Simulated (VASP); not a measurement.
# Li17Nb16O48 (a cell with a defect) in VASP: single point with PBE

Aim: the single point of Li17Nb16O48 (a cell with a defect) with PBE.

Everything below comes from runs of VASP 6.6.1. Logs are shortened: lines on timing, memory, paths and dates and some standing lists are left out, and cuts for length are marked.

**1. The cell of the first run**

The cell holds a defect, 81 atoms: a = 11.101 Å, b = 11.101 Å, c = 11.101 Å, α = 55.75°, β = 55.75°, γ = 55.75°.

**2. Single point, PBE**

The input, INCAR:

```
SYSTEM = Li17Nb16O48
ALGO     = Normal         ! electronic algorithm
EDIFF    = 1E-6           ! SCF threshold, eV
ENCUT    = 520            ! plane-wave cutoff, eV
GGA      = PE             ! functional
ISIF     = 2              ! what is computed and relaxed
ISMEAR   = -1             ! smearing method
LASPH    = .TRUE.         ! aspherical terms in the spheres
LCHARG   = .FALSE.        ! write CHGCAR
LREAL    = Auto         
LWAVE    = .FALSE.        ! write WAVECAR
NBANDS   = 320            ! bands
NELECT   = 546.0        
NELM     = 80             ! most SCF steps
PREC     = Accurate       ! precision mode
SIGMA    = 0.01           ! smearing width, eV
```

The input, KPOINTS:

```
k-points
0
G
  1 1 1
  0 0 0
```

The input, POSCAR:

```
Li17Nb16O48
1.0
    5.1899002700      2.9963903200      9.3444465000
   -5.1899002700      2.9963903200      9.3444465000
    0.0000000000     -5.9927806400      9.3444465000
Li Nb O
17 16 48
Direct
    0.3135546911      0.3760942358      0.3413968392
    0.1190848104      0.1038708379      0.1069315206
    0.3611316187      0.3563473263      0.8597311123
    0.1091126844      0.1133736526      0.6074073331
    0.3603444581      0.8597509718      0.3580736998
    0.1100962479      0.6071942394      0.1110546694
    0.3616970147      0.8571735877      0.8602921388
    0.1103489334      0.6092814495      0.6072036892
    0.8627003705      0.3616242679      0.3586080693
    0.6087722169      0.1090138661      0.1125237701
    0.8590505021      0.3591846347      0.8565928372
    0.6140118946      0.1057632072      0.6148631777
    0.8587554010      0.8625240668      0.3567566149
    0.6105878551      0.6056457563      0.1123484507
    0.8591792902      0.8590656079      0.8597859140
    0.6075760118      0.6109604699      0.6117298695
    0.4689767206      0.3502553642      0.4147568947
    0.5012481027      0.5043078917      0.5033021279
    0.2491411725      0.2468018211      0.2474672234
    0.5026157915      0.4976923828      0.9991658448
    0.2444558592      0.2502243708      0.7541554287
    0.4982507667      1.0007791130      0.4996813334
    0.2502838752      0.7493215957      0.2489150273
    0.5012254873      0.9978558397      0.9988376242
    0.2487977151      0.7501969452      0.7512055255
    0.9920545276      0.5040628769      0.5023070073
    0.7665892237      0.2455930851      0.2404813990
    1.0015724644      0.5017206628      0.9967428033
    0.7501576809      0.2472040856      0.7506655779
    1.0006753318      0.9974691045      0.5014875109
    0.7505697273      0.7506044101      0.2479796514
    1.0014238807      0.9977617680      0.9975436921
    0.7489130309      0.7499327037      0.7499698588
    0.1325885626      0.3264263914      0.4436946928
    0.3213556895      0.4450461203      0.1382176345
    0.4394973568      0.1447824451      0.3228962411
    0.1953504499      0.0692241342      0.3911017045
    0.3905907281      0.1941212495      0.0696283303
    0.0713541806      0.3909926927      0.1935887137
    0.1425995158      0.3210297267      0.9430161913
    0.3244330268      0.4440752102      0.6350308597
    0.4452933734      0.1387138791      0.8219759698
    0.1977569761      0.0681885904      0.8897173184
    0.3869184007      0.1984648757      0.5708037701
    0.0685494350      0.3901093713      0.6967721761
    0.1394223635      0.8207622382      0.4457486443
    0.3228750072      0.9422799732      0.1418315115
    0.4446715222      0.6371887091      0.3244683297
    0.1989633211      0.5668900443      0.3900712793
    0.3910152041      0.6936720796      0.0722101313
    0.0719666293      0.8909108823      0.1941994752
    0.1422179549      0.8182943373      0.9451668724
    0.3208127181      0.9455967854      0.6409922886
    0.4463837540      0.6388918848      0.8224636800
    0.1966691320      0.5703568522      0.8889336277
    0.3922969955      0.6969787654      0.5710466562
    0.0712226901      0.8895875486      0.6950742483
    0.6343216157      0.3240696039      0.4457083170
    0.8241500445      0.4450547060      0.1395617291
    0.9471850475      0.1409377629      0.3193370108
    0.6943218672      0.0783489517      0.3848472856
    0.8977917436      0.1961609201      0.0615961428
    0.5760845327      0.3896331657      0.1967751256
    0.6417752303      0.3183798060      0.9472302754
    0.8167385170      0.4469348791      0.6426180038
    0.9463805630      0.1390101354      0.8194341620
    0.6957686004      0.0692887394      0.8902146979
    0.8895074050      0.1958505305      0.5708620450
    0.5701158297      0.3899040816      0.6978857763
    0.6392797493      0.8242299314      0.4436253219
    0.8219234557      0.9461672690      0.1393423158
    0.9434242644      0.6437100273      0.3208376785
    0.6975948214      0.5707675288      0.3901770829
    0.8912016230      0.6957271539      0.0697259003
    0.5715632097      0.8907157779      0.1951550830
    0.6417320543      0.8191844045      0.9446721440
    0.8212218710      0.9458402579      0.6402036197
    0.9462487618      0.6406746819      0.8195025549
    0.6957997524      0.5709713422      0.8888053753
    0.8908409598      0.6967123740      0.5697863224
    0.5722574232      0.8927283212      0.6926931508
```

Potentials or basis: VASP PAW PBE potentials, release 64 (Li_sv, Nb_sv, O).

Started as:

```
cat potpaw_PBE.64/Li_sv/POTCAR potpaw_PBE.64/Nb_sv/POTCAR potpaw_PBE.64/O/POTCAR > POTCAR
mpirun -np 1 vasp_gam > vasp.out
```

OUTCAR:

```text
SYSTEM = Li17Nb16O48
   EDIFF = 1E-6
   ENCUT = 520
   GGA = PE
   ISIF = 2
   ISMEAR = -1
   LASPH = .TRUE.
   LREAL = Auto
   NELECT = 546.0
   NELM = 80
   PREC = Accurate

 ion  position               nearest neighbor table
   1  0.314  0.376  0.341-  35 1.90  34 1.90  49 1.97  17 2.12  36 2.20  19 2.71  26 2.81
   2  0.119  0.104  0.107-  47 2.03  40 2.10  60 2.12  51 2.25  43 2.25
   3  0.361  0.356  0.860-  38 2.06  69 2.07  55 2.10  40 2.24  42 2.25
   4  0.109  0.113  0.607-  66 2.07  34 2.07  53 2.10  68 2.26  37 2.27
   5  0.360  0.860  0.358-  37 2.08  75 2.08  56 2.10  47 2.23  48 2.27  46 2.28
   6  0.110  0.607  0.111-  35 2.06  52 2.09  72 2.09  39 2.24  74 2.27  55 2.28
   7  0.362  0.857  0.860-  43 2.07  50 2.08  81 2.10  54 2.25  53 2.27  52 2.27
   8  0.110  0.609  0.607-  46 2.07  78 2.09  41 2.10  80 2.25  49 2.26  45 2.27
   9  0.863  0.362  0.359-  39 2.06  73 2.07  68 2.08  59 2.27
  10  0.609  0.109  0.113-  64 2.07  71 2.08  36 2.10  75 2.25  38 2.28
  11  0.859  0.359  0.857-  62 2.06  45 2.06  79 2.09  65 2.22  64 2.24  66 2.26
  12  0.614  0.106  0.615-  77 2.02  42 2.06  58 2.11  81 2.24
  13  0.859  0.863  0.357-  51 2.09  80 2.10  61 2.11  71 2.24  72 2.25  70 2.26
  14  0.611  0.606  0.112-  59 2.08  48 2.09  76 2.11  63 2.21  50 2.27  79 2.29
  15  0.859  0.859  0.860-  67 2.07  74 2.07  57 2.09  76 2.25  77 2.26  78 2.26
  16  0.608  0.611  0.612-  54 2.06  65 2.06  70 2.11  56 2.23  69 2.27  73 2.28
  17  0.469  0.350  0.415-  44 1.83  58 1.89  63 1.90   1 2.12  18 2.65  27 2.65
[... 50 lines left out ...]
  68  0.890  0.196  0.571-  29 1.87   9 2.08  30 2.18   4 2.26
  69  0.570  0.390  0.698-  29 1.89   3 2.07  18 2.13  16 2.27
  70  0.639  0.824  0.444-  22 1.87  16 2.11  31 2.18  13 2.26
  71  0.822  0.946  0.139-  32 1.87  10 2.08  31 2.17  13 2.24
  72  0.943  0.644  0.321-  26 1.88   6 2.09  31 2.16  13 2.25
  73  0.698  0.571  0.390-  31 1.88   9 2.07  18 2.13  16 2.28
  74  0.891  0.696  0.070-  31 1.88  15 2.07  28 2.16   6 2.27
  75  0.572  0.891  0.195-  31 1.88   5 2.08  24 2.17  10 2.25
  76  0.642  0.819  0.945-  24 1.88  14 2.11  33 2.15  15 2.25
  77  0.821  0.946  0.640-  30 1.87  12 2.02  33 2.18  15 2.26
  78  0.946  0.641  0.820-  28 1.87   8 2.09  33 2.17  15 2.26
  79  0.696  0.571  0.889-  33 1.88  11 2.09  20 2.16  14 2.29
  80  0.891  0.697  0.570-  33 1.89  13 2.10  26 2.13   8 2.25
  81  0.572  0.893  0.693-  33 1.88   7 2.10  22 2.16  12 2.24

  LATTYP: Found a trigonal (rhomboedric) cell.
 ALAT       =    11.1009954578
 COS(alpha) =     0.5628563531

  Lattice vectors:

 A1 = (   5.1899002700,   2.9963903200,   9.3444465000)
 A2 = (  -5.1899002700,   2.9963903200,   9.3444465000)
 A3 = (   0.0000000000,  -5.9927806400,   9.3444465000)

Analysis of symmetry for initial positions (statically):
=====================================================================
 Subroutine PRICEL returns:
 Original cell was already a primitive cell.

 Routine SETGRP: Setting up the symmetry group for a
 trigonal (rhombohedral) supercell.

 Subroutine GETGRP returns: Found  1 space group operations
 (whereof  1 operations were pure point group operations)
 out of a pool of 12 trial point group operations.

The static configuration has the point symmetry C_1 .

Analysis of symmetry for dynamics (positions and initial velocities):
=====================================================================
 Subroutine PRICEL returns:
 Original cell was already a primitive cell.

 Routine SETGRP: Setting up the symmetry group for a
 trigonal (rhombohedral) supercell.

 Subroutine GETGRP returns: Found  1 space group operations
 (whereof  1 operations were pure point group operations)
 out of a pool of 12 trial point group operations.

The dynamic configuration has the point symmetry C_1 .

[... 214 lines left out ...]
   k-points           NKPTS =      1   k-points in BZ     NKDIM =      1   number of bands    NBANDS=    320
   number of dos      NEDOS =    301   number of ions     NIONS =     81
   total plane-waves  NPLWV = 592704
   dimension x,y,z NGX =    84 NGY =   84 NGZ =   84
   dimension x,y,z NGXF=   168 NGYF=  168 NGZF=  168
   ions per type =              17  16  48
   NGX,Y,Z   is equivalent  to a cutoff of  12.58, 12.58, 12.58 a.u.
   NGXF,Y,Z  is equivalent  to a cutoff of  25.16, 25.16, 25.16 a.u.
 SYSTEM =  Li17Nb16O48
   PREC   = accura    normal or accurate (medium, high low for compatibility)
   ISTART =      0    job   : 0-new  1-cont  2-samecut
   ICHARG =      2    charge: 1-file 2-atom 10-const
   ISPIN  =      1    spin polarized calculation?
   LNONCOLLINEAR =      F non collinear calculations
   LSORBIT =      F    spin-orbit coupling
   LASPH  =      T    aspherical Exc in radial PAW
   ENCUT  =  520.0 eV  38.22 Ry    6.18 a.u.  20.64 20.64 20.64*2*pi/ulx,y,z
   NELM   =     80;   NELMIN=  2; NELMDL= -5     # of ELM steps
   EDIFF  = 0.1E-05   stopping-criterion for ELM
   LREAL  =      T    real-space projection
   EDIFFG = 0.1E-04   stopping-criterion for IOM
   NSW    =      0    number of steps for IOM
   IBRION =     -1    ionic relax: 0-MD 1-quasi-New 2-CG
   NFREE  =      0    steps in history (QN), initial steepest desc. (CG)
   ISIF   =      2    stress and relaxation
   ISYM   =      2    0-nonsym 1-usesym 2-fastsym
   POTIM  = 0.5000    time-step for ionic-motion
   TEBEG  =    0.0;   TEEND  =   0.0 temperature during run
   PSTRESS=    0.0 pullay stress
   NELECT =     546.0000    total number of electrons
   NUPDOWN=      -1.0000    fix difference up-down
   EMIN   =  10.00;   EMAX   =-10.00  energy-range for DOS
   EFERMI =   0.00;   METHOD = LEGACY
   ISMEAR =    -1;   SIGMA  =   0.01  broadening in eV -4-tet -1-fermi 0-gaus
   EFERMI_NEDOS =   21; number of points for ismear=-14 and -15
   IALGO  =     38    algorithm
   IMIX   =      4    mixing-type and parameters
     AMIX     =   0.40;   BMIX     =  1.00
     AMIX_MAG =   1.60;   BMIX_MAG =  1.00
  volume/ion in A,a.u.               =      10.76        72.64
  Fermi-wavevector in a.u.,A,eV,Ry     =   1.400613  2.646776 26.690795  1.961718
  Thomas-Fermi vector in A             =   2.523557
   LORBIT       =      0    0 simple, 1 ext, 2 COOP (PROOUT), +10 PAW based schemes
   GGA     = PE    functional components
   LHFCALC =     F    Hartree Fock is set to
   AEXX    =    0.0000 exact exchange contribution
   IVDW    =     0    specifies the selected vdW correction
   LEPSILON=     F    determine dielectric tensor
   LRPA    =     F    only Hartree local field effects (RPA)
 non-spin polarized calculation
  energy-cutoff  :      520.00
  volume of cell :      871.89
 maximum number of plane-waves:     11751
 NGX is ok and might be reduce to    84
   NGX = 41   NGY = 41   NGZ = 41

 number of electron     546.0000006 magnetization

 Free energy of the ion-electron system (eV)
  ---------------------------------------------------
  ext. energy  EPLUGINS =         0.00000000
  ---------------------------------------------------
  free energy    TOTEN  =      -648.72039298 eV

  energy without entropy =     -648.72039298  energy(sigma->0) =     -648.72039298

 E-fermi :   3.6572     XC(G=0): -10.6840

 val. band max:        3.3858492424   @ k =   0.0000   0.0000   0.0000
 cond. band min:       6.9648543555   @ k =   0.0000   0.0000   0.0000
 fundamental gap:      3.5790051131
 Fermi energy:         3.6571937644

 k-point     1 :       0.0000    0.0000    0.0000
  band No.  band energies     occupation
      1     -50.8707      2.00000
      2     -50.8682      2.00000
      3     -50.8578      2.00000
      4     -50.8538      2.00000
      5     -50.8460      2.00000
      6     -50.8426      2.00000
[... 277 lines left out ...]
    284       7.2441      0.00000
    285       7.4472      0.00000
 [bands above 285 left out]

------------------------ aborting loop because EDIFF is reached ----------------------------------------

  FORCE on cell =-STRESS in cart. coord.  units (eV):
  Direction    XX          YY          ZZ          XY          YZ          ZX
  --------------------------------------------------------------------------------------
  -------------------------------------------------------------------------------------
  Total       -8.4252494     -7.5538804     -3.1956676      2.6627457      0.3063615     -0.1046783
  in kB      -15.4821446    -13.8809265     -5.8723233      4.8930318      0.5629665     -0.1923556
  external PRESSURE =     -11.7451315 kB  Pullay stress =       0.0000000 kB

 VOLUME and BASIS-vectors are now :
 -----------------------------------------------------------------------------
  energy-cutoff  :      520.00
  volume of cell :      871.89
      direct lattice vectors                 reciprocal lattice vectors
     5.189900270  2.996390320  9.344446500     0.096340965  0.055622482  0.035671811
    -5.189900270  2.996390320  9.344446500    -0.096340965  0.055622482  0.035671811
     0.000000000 -5.992780640  9.344446500     0.000000000 -0.111244964  0.035671811

 POSITION                                       TOTAL-FORCE (eV/Angst)
 -----------------------------------------------------------------------------------
     -0.32457      0.02054      9.63455         0.160418     -0.002966     -0.039210
      0.07896      0.02724      3.08261        -0.022910     -0.020094     -0.003168
      0.02483     -3.00233     14.73815        -0.006102     -0.007735     -0.000745
     -0.02211     -2.97340      7.75490         0.016504      0.001477     -0.012924
     -2.59187      1.51002     14.74712        -0.007603      0.003686     -0.007993
     -2.57989      1.48376      7.74043         0.000358      0.005480     -0.010927
[... 73 lines left out ...]
      1.00751      1.34233     20.15914         0.031584     -0.007177     -0.009481
     -1.66321      0.23851     20.16232         0.012427     -0.000592     -0.015714
 -----------------------------------------------------------------------------------
    total drift:                               -0.006357     -0.006045      0.028083

  FREE ENERGIE OF THE ION-ELECTRON SYSTEM (eV)
  ---------------------------------------------------
  free  energy   TOTEN  =      -648.7203929760 eV

  energy  without entropy=     -648.7203929760  energy(sigma->0) =     -648.72039298
```

Wall time 15 min (1 thread of AMD EPYC 7R43 (Zen 3), shared host); peak memory 1.1 GiB.

What came out:

| Item | Value |
| --- | --- |
| Free energy | -648.7204 eV |
| Largest force | 0.575 eV/Å |

Forces in eV/Å, atoms in the order of the input:
```
Li   0.160 -0.003 -0.039
Li  -0.023 -0.020 -0.003
Li  -0.006 -0.008 -0.001
Li   0.017  0.001 -0.013
Li  -0.008  0.004 -0.008
Li   0.000  0.005 -0.011
Li   0.006  0.024 -0.008
Li   0.001 -0.010 -0.002
Li  -0.003 -0.010 -0.040
Li  -0.010  0.012 -0.011
Li  -0.007 -0.006  0.001
Li   0.006  0.000 -0.011
Li   0.011 -0.024 -0.008
Li  -0.001  0.019 -0.005
Li   0.005  0.007 -0.013
Li  -0.005  0.021  0.044
Li  -0.452 -0.026  0.355
Nb  -0.011  0.009  0.106
Nb  -0.006  0.002  0.007
Nb  -0.009 -0.003  0.029
Nb   0.020  0.006  0.025
Nb  -0.028  0.042  0.056
Nb   0.011 -0.014  0.015
Nb   0.005 -0.003  0.031
Nb  -0.011  0.001  0.045
Nb   0.033  0.016  0.030
Nb  -0.038 -0.056 -0.018
Nb  -0.003 -0.017  0.022
Nb   0.003  0.004  0.044
Nb  -0.006  0.012  0.016
Nb  -0.001  0.005  0.051
Nb  -0.004  0.003  0.041
Nb   0.010  0.001  0.018
O    0.010 -0.002 -0.044
O    0.002  0.020 -0.051
O   -0.016  0.009 -0.053
O   -0.007 -0.001 -0.042
O    0.010  0.005 -0.039
O   -0.006  0.010 -0.030
O    0.001  0.022 -0.006
O    0.035  0.030 -0.018
O   -0.003 -0.003 -0.018
O   -0.008 -0.012 -0.016
O    0.015  0.004  0.004
O    0.015  0.012 -0.014
O    0.013  0.008 -0.030
O    0.024 -0.006 -0.019
O    0.020 -0.020 -0.008
O    0.067  0.005 -0.019
O    0.018  0.003 -0.014
O    0.022 -0.004 -0.024
O   -0.003  0.020 -0.014
O    0.012  0.012  0.005
O   -0.007  0.003 -0.013
O   -0.014  0.009 -0.016
O    0.006  0.006  0.000
O   -0.001  0.020 -0.010
O    0.009  0.021  0.060
O    0.008 -0.006 -0.041
O   -0.014 -0.022 -0.031
O    0.050 -0.040 -0.024
O   -0.005 -0.041 -0.021
O   -0.016 -0.059 -0.040
O    0.005  0.014 -0.005
O    0.027  0.003 -0.007
O   -0.004 -0.006 -0.012
O   -0.006 -0.007 -0.016
O    0.012 -0.009 -0.021
O    0.000  0.003  0.010
O   -0.014  0.030  0.001
O    0.011 -0.001 -0.020
O    0.001  0.002 -0.004
O   -0.006  0.001  0.017
O    0.011 -0.005 -0.013
O    0.003  0.013 -0.019
O    0.010  0.009 -0.015
O    0.019 -0.012 -0.013
O   -0.007 -0.001 -0.012
O   -0.003 -0.022 -0.009
O    0.032 -0.007 -0.009
O    0.012 -0.001 -0.016
```

Caveat: the k points lie up to 0.73 Å⁻¹ apart; the cell carries a net charge on a neutralising background, which shifts energy and pressure; the cell is charged against a uniform background, so pressure and absolute levels hang on convention; the cutoff is under 1.25 times the usual one of these potentials, so pressure, stress and relaxed cells hold a basis-set (Pulay) error.
